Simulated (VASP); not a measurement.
# InSb (Imm2) in VASP: a series of runs, part 2 of 2

VASP 6.6.1. The steps go on from the part before.

## 3. Single point, PBEsol

This run uses another cell than the first one, of 32.12 Å³/atom, 0.950 times its volume.

Input file INCAR:

```
SYSTEM = InSb
PREC     = Accurate       ! precision mode
ENCUT    = 500            ! plane-wave cutoff, eV
EDIFF    = 1E-6           ! SCF threshold, eV
ISMEAR   = 0              ! smearing method
SIGMA    = 0.15           ! smearing width, eV
LREAL    = .False.        ! projectors in reciprocal space
LASPH    = .True.         ! aspherical terms in the spheres
NELM     = 120            ! most SCF steps
ALGO     = Normal         ! electronic algorithm
ISIF     = 2              ! what is computed and relaxed
LWAVE    = .False.        ! write WAVECAR
LCHARG   = .False.        ! write CHGCAR
GGA      = PS             ! functional
NBANDS   = 16             ! bands
GGA_COMPAT= .False.
```

Input file KPOINTS:

```
Automatic mesh
0
Gamma
  12 12 12
  0 0 0
```

Input file POSCAR:

```
InSb
1.0
    0.0000000000      3.1786285329      3.1786285329
    3.1786285329      0.0000000000      3.1786285329
    3.1786285329      3.1786285329      0.0000000000
In Sb
1 1
Direct
   -0.0159502752      0.0159502752     -0.0159502752
    0.7650408895      0.7349591105      0.7650408895
```

Potentials or basis: VASP PAW PBE potentials, release 64 (In_d, Sb).

The run is started by

```bash
$ cat potpaw_PBE.64/In_d/POTCAR potpaw_PBE.64/Sb/POTCAR > POTCAR
$ mpirun -np 1 vasp_std > vasp.out
```

OUTCAR:

```text
SYSTEM = InSb
   PREC = Accurate
   ENCUT = 500
   EDIFF = 1E-6
   ISMEAR = 0
   LREAL = .False.
   LASPH = .True.
   NELM = 120
   ISIF = 2
   GGA = PS

 ion  position               nearest neighbor table
   1  0.984  0.016  0.984-   2 2.64   2 2.64   2 2.87   2 2.87
   2  0.765  0.735  0.765-   1 2.64   1 2.64   1 2.87   1 2.87

  LATTYP: Found a face centered cubic cell.
 ALAT       =     6.3572570658

  Lattice vectors:

 A1 = (   0.0000000000,   3.1786285329,   3.1786285329)
 A2 = (   3.1786285329,   0.0000000000,   3.1786285329)
 A3 = (   3.1786285329,   3.1786285329,   0.0000000000)

Analysis of symmetry for initial positions (statically):
=====================================================================
 Subroutine PRICEL returns:
 Original cell was already a primitive cell.

 Routine SETGRP: Setting up the symmetry group for a
 face centered cubic supercell.

 Subroutine GETGRP returns: Found  4 space group operations
 (whereof  4 operations were pure point group operations)
 out of a pool of 48 trial point group operations.

The static configuration has the point symmetry C_2v.

Analysis of symmetry for dynamics (positions and initial velocities):
=====================================================================
 Subroutine PRICEL returns:
 Original cell was already a primitive cell.

 Routine SETGRP: Setting up the symmetry group for a
 face centered cubic supercell.

 Subroutine GETGRP returns: Found  4 space group operations
 (whereof  4 operations were pure point group operations)
 out of a pool of 48 trial point group operations.

The dynamic configuration has the point symmetry C_2v.

 Subroutine INISYM returns: Found  4 space group operations
 (whereof  4 operations are pure point group operations),
 and found     1 'primitive' translations

----------------------------------------------------------------------------------------

                                     Primitive cell

  volume of cell :      64.2317

  direct lattice vectors                    reciprocal lattice vectors
     0.000000000  3.178628533  3.178628533    -0.157300545  0.157300545  0.157300545
     3.178628533  0.000000000  3.178628533     0.157300545 -0.157300545  0.157300545
     3.178628533  3.178628533  0.000000000     0.157300545  0.157300545 -0.157300545

  length of vectors
     4.495259581  4.495259581  4.495259581     0.272452536  0.272452536  0.272452536

  position of ions in fractional coordinates (direct lattice)
     0.984049725  0.015950275  0.984049725
     0.765040889  0.734959111  0.765040889

  ion indices of the primitive-cell ions
   primitive index   ion index
                 1           1
                 2           2

----------------------------------------------------------------------------------------

 KPOINTS: Automatic mesh

Automatic generation of k-mesh.
 Grid dimensions read from file:
 generate k-points for:   12   12   12

 Generating k-lattice:

  Cartesian coordinates                     Fractional coordinates (reciprocal lattice)
    -0.013108379  0.013108379  0.013108379     0.083333333  0.000000000  0.000000000
     0.013108379 -0.013108379  0.013108379     0.000000000  0.083333333  0.000000000
     0.013108379  0.013108379 -0.013108379     0.000000000  0.000000000  0.083333333

  Length of vectors
     0.022704378  0.022704378  0.022704378

  Shift w.r.t. Gamma in fractional coordinates (k-lattice)
     0.000000000  0.000000000  0.000000000

 Subroutine IBZKPT returns following result:
 ===========================================

 Found    280 irreducible k-points:

 Following reciprocal coordinates:
            Coordinates               Weight
  0.000000  0.000000  0.000000      1.000000
  0.083333  0.000000  0.000000      4.000000
  0.000000  0.083333  0.000000      4.000000
  0.166667  0.000000  0.000000      4.000000
  0.000000  0.166667  0.000000      4.000000
  0.250000  0.000000  0.000000      4.000000
[... 16 lines left out ...]
  0.250000  0.166667  0.250000      4.000000
  0.333333  0.083333  0.000000      8.000000
 [... further k-points ...]
   k-points           NKPTS =    280   k-points in BZ     NKDIM =    280   number of bands    NBANDS=     16
   number of dos      NEDOS =    301   number of ions     NIONS =      2
   total plane-waves  NPLWV =  46656
   dimension x,y,z NGX =    36 NGY =   36 NGZ =   36
   dimension x,y,z NGXF=    72 NGYF=   72 NGZF=   72
   ions per type =               1   1
   NGX,Y,Z   is equivalent  to a cutoff of  13.31, 13.31, 13.31 a.u.
   NGXF,Y,Z  is equivalent  to a cutoff of  26.63, 26.63, 26.63 a.u.
 SYSTEM =  InSb
   PREC   = accura    normal or accurate (medium, high low for compatibility)
   ISTART =      0    job   : 0-new  1-cont  2-samecut
   ICHARG =      2    charge: 1-file 2-atom 10-const
   ISPIN  =      1    spin polarized calculation?
   LNONCOLLINEAR =      F non collinear calculations
   LSORBIT =      F    spin-orbit coupling
   LASPH  =      T    aspherical Exc in radial PAW
   ENCUT  =  500.0 eV  36.75 Ry    6.06 a.u.   8.20  8.20  8.20*2*pi/ulx,y,z
   NELM   =    120;   NELMIN=  2; NELMDL= -5     # of ELM steps
   EDIFF  = 0.1E-05   stopping-criterion for ELM
   LREAL  =      F    real-space projection
   EDIFFG = 0.1E-04   stopping-criterion for IOM
   NSW    =      0    number of steps for IOM
   IBRION =     -1    ionic relax: 0-MD 1-quasi-New 2-CG
   NFREE  =      0    steps in history (QN), initial steepest desc. (CG)
   ISIF   =      2    stress and relaxation
   ISYM   =      2    0-nonsym 1-usesym 2-fastsym
   POTIM  = 0.5000    time-step for ionic-motion
   TEBEG  =    0.0;   TEEND  =   0.0 temperature during run
   PSTRESS=    0.0 pullay stress
   NELECT =      18.0000    total number of electrons
   NUPDOWN=      -1.0000    fix difference up-down
   EMIN   =  10.00;   EMAX   =-10.00  energy-range for DOS
   EFERMI =   0.00;   METHOD = LEGACY
   ISMEAR =     0;   SIGMA  =   0.15  broadening in eV -4-tet -1-fermi 0-gaus
   EFERMI_NEDOS =   21; number of points for ismear=-14 and -15
   IALGO  =     38    algorithm
   IMIX   =      4    mixing-type and parameters
     AMIX     =   0.40;   BMIX     =  1.00
     AMIX_MAG =   1.60;   BMIX_MAG =  1.00
  volume/ion in A,a.u.               =      32.12       216.73
  Fermi-wavevector in a.u.,A,eV,Ry     =   1.071312  2.024486 15.615529  1.147709
  Thomas-Fermi vector in A             =   2.207048
   LORBIT       =      0    0 simple, 1 ext, 2 COOP (PROOUT), +10 PAW based schemes
   GGA     = PS    functional components
   LHFCALC =     F    Hartree Fock is set to
   AEXX    =    0.0000 exact exchange contribution
   IVDW    =     0    specifies the selected vdW correction
   LEPSILON=     F    determine dielectric tensor
   LRPA    =     F    only Hartree local field effects (RPA)
 non-spin polarized calculation
 Gauss-broadening in eV      SIGMA  =   0.15
  energy-cutoff  :      500.00
  volume of cell :       64.23
 maximum number of plane-waves:      1660
 NGX is ok and might be reduce to    36
   NGX = 17   NGY = 17   NGZ = 17

 number of electron      18.0000003 magnetization

 Free energy of the ion-electron system (eV)
  ---------------------------------------------------
  ext. energy  EPLUGINS =         0.00000000
  ---------------------------------------------------
  free energy    TOTEN  =        -7.48890908 eV

  energy without entropy =       -7.48836427  energy(sigma->0) =       -7.48863668

 E-fermi :   5.8913     XC(G=0):  -9.1160

 val. band max:        5.8383529237   @ k =  -0.0833  -0.1667  -0.0833
 cond. band min:       5.9364579601   @ k =   0.0000   0.0000   0.0000
 fundamental gap:      0.0981050364
 Fermi energy:         5.8912776181

 k-point     1 :       0.0000    0.0000    0.0000
  band No.  band energies     occupation
      1      -9.1913      2.00000
      2      -9.1849      2.00000
      3      -9.1061      2.00000
      4      -9.0457      2.00000
      5      -9.0360      2.00000
      6      -5.5475      2.00000
[... 8 lines left out ...]
     15      13.9368      0.00000
     16      13.9852      0.00000
[... 419 lines left out ...]
 k-point    24 :       0.3333    0.0833    0.0000
  band No.  band energies     occupation
      1      -9.2153      2.00000
      2      -9.1700      2.00000
      3      -9.1109      2.00000
      4      -9.0480      2.00000
      5      -9.0298      2.00000
      6      -4.6959      2.00000
[... 8 lines left out ...]
     15      13.2147      0.00000
     16      14.0029      0.00000

 [... further k-points ...]

------------------------ aborting loop because EDIFF is reached ----------------------------------------

  FORCE on cell =-STRESS in cart. coord.  units (eV):
  Direction    XX          YY          ZZ          XY          YZ          ZX
  --------------------------------------------------------------------------------------
  -------------------------------------------------------------------------------------
  Total        2.0122393      1.5468248      2.0122393      0.0000000      0.0000000      2.0060828
  in kB       50.1927379     38.5835682     50.1927379      0.0000000      0.0000000     50.0391724
  external PRESSURE =      46.3230147 kB  Pullay stress =       0.0000000 kB

 VOLUME and BASIS-vectors are now :
 -----------------------------------------------------------------------------
  energy-cutoff  :      500.00
  volume of cell :       64.23
      direct lattice vectors                 reciprocal lattice vectors
     0.000000000  3.178628533  3.178628533    -0.157300545  0.157300545  0.157300545
     3.178628533  0.000000000  3.178628533     0.157300545 -0.157300545  0.157300545
     3.178628533  3.178628533  0.000000000     0.157300545  0.157300545 -0.157300545

 POSITION                                       TOTAL-FORCE (eV/Angst)
 -----------------------------------------------------------------------------------
      3.17863      6.25586      3.17863        -0.000000      1.542143     -0.000000
      4.76794      4.86356      4.76794         0.000000     -1.542143      0.000000
 -----------------------------------------------------------------------------------
    total drift:                                0.000000      0.000599      0.000000

  FREE ENERGIE OF THE ION-ELECTRON SYSTEM (eV)
  ---------------------------------------------------
  free  energy   TOTEN  =        -7.4889090794 eV

  energy  without entropy=       -7.4883642738  energy(sigma->0) =       -7.48863668
```

Run time: 3.6 min. Hardware: 1 thread of Intel Xeon 6975P-C, shared host; peak memory 0.43 GiB.

Results:

```yaml
Free_energy: -7.4889 eV
Pressure: 4.6 GPa
Largest_force: 1.542 eV/Å
Band_gap_on_the_k_mesh: 0.10 eV, indirect (least direct gap 0.22 eV)
```

Forces in eV/Å, atoms in the order of the input:
```
In   0.000  1.542  0.000
Sb   0.000 -1.542  0.000
```

Levels at points of the mesh, in eV from the valence-band top:
```tsv
k point	band 6	band 7	band 8	band 9	band 10	band 11	band 12	band 13
(0.00, 0.00, 0.00)	-11.39	-0.74	-0.25	-0.13	0.10	2.43	2.62	3.07
(0.50, 0.00, 0.00)	-9.99	-5.85	-1.70	-1.02	0.11	2.97	3.88	5.54
(0.00, 0.50, 0.00)	-9.77	-6.54	-1.62	-1.05	0.52	3.17	4.07	5.74
(0.50, 0.50, 0.00)	-9.20	-6.52	-2.69	-2.68	0.85	0.94	8.21	8.25
(0.50, 0.00, 0.50)	-9.23	-6.36	-2.92	-2.59	0.54	1.30	7.93	8.54
```

Caveat: the PAW data sets were made with another functional, which shifts forces and pressure a little; spin-orbit coupling is left out, which moves the levels of the heavy elements. A k mesh can miss the band edges.

## 4. Single point, PBEsol

This run uses another cell than the first one, of 32.94 Å³/atom, 0.975 times its volume.

Input file INCAR:

```
SYSTEM = InSb
PREC = Accurate
ENCUT = 500
EDIFF = 1E-6
ISMEAR = 0
SIGMA = 0.15
LREAL = .FALSE.
LASPH = .TRUE.
NELM = 120
ALGO = Normal
ISIF = 2
LWAVE = .FALSE.
LCHARG = .FALSE.
GGA = PS
NBANDS = 16
GGA_COMPAT = .FALSE.
```

Input file KPOINTS:

```
regular mesh
0
G
  12 12 12
  0 0 0
```

Input file POSCAR:

```
InSb
1.0
    0.0000000000      3.2056876271      3.2056876271
    3.2056876271      0.0000000000      3.2056876271
    3.2056876271      3.2056876271      0.0000000000
In Sb
1 1
Direct
   -0.0159502752      0.0159502752     -0.0159502752
    0.7650408895      0.7349591105      0.7650408895
```

The run is started by

```bash
$ cat potpaw_PBE.64/In_d/POTCAR potpaw_PBE.64/Sb/POTCAR > POTCAR
$ mpirun -np 1 vasp_std > vasp.out
```

Wall time 3.7 min (1 thread of Intel Xeon 6975P-C, shared host); peak memory 0.43 GiB.

The run converged. Its results:

- Free energy: -7.5292 eV
- Pressure: 3.1 GPa
- Largest force: 1.454 eV/Å
- Band gap on the k mesh: 0.06 eV, indirect (least direct gap 0.27 eV)

Forces on the atoms (eV/Å):
```
In   0.000  1.454  0.000
Sb   0.000 -1.454  0.000
```

Stress tensor (GPa, compression positive):
```
3.47 0.00 4.43
0.00 2.44 0.00
4.43 0.00 3.47
```

Levels at points of the mesh, in eV from the valence-band top:
```
           k point  band 6  band 7  band 8  band 9  band 10  band 11  band 12  band 13
(0.00, 0.00, 0.00)  -11.22   -0.74   -0.35   -0.17     0.10     2.43     2.63     3.07
(0.50, 0.00, 0.00)   -9.88   -5.72   -1.67   -0.99     0.06     2.97     3.88     5.55
(0.00, 0.50, 0.00)   -9.67   -6.41   -1.58   -1.01     0.48     3.17     4.07     5.76
(0.50, 0.50, 0.00)   -9.13   -6.41   -2.61   -2.59     0.90     0.96     8.06     8.09
(0.50, 0.00, 0.50)   -9.16   -6.24   -2.83   -2.50     0.56     1.34     7.77     8.39
```

Caveat: the PAW data sets were made with another functional, which shifts forces and pressure a little; spin-orbit coupling is left out, which moves the levels of the heavy elements. A k mesh can miss the band edges.

## 5. The runs side by side

```tsv
cell	gap on the mesh (eV)	pressure (GPa)	largest force (eV/Å)
a = 4.572 Å, angles 60.0°, 2 atoms	none	2.6	1.99
a = 4.495 Å, angles 60.0°, 2 atoms	0.10	4.6	1.54
a = 4.534 Å, angles 60.0°, 2 atoms	0.06	3.1	1.45
```

Alike in all rows: task single point; level PBEsol; potentials or basis VASP PAW PBE potentials, release 64 (In_d, Sb); no spin polarisation; k mesh 12 × 12 × 12; cutoff (eV) 500; smearing gaussian 0.15 eV.

Caveats: the PAW data sets were made with another functional, which shifts forces and pressure a little; spin-orbit coupling is left out, which moves the levels of the heavy elements.

Absolute energies hang on the potentials; compare differences alone.
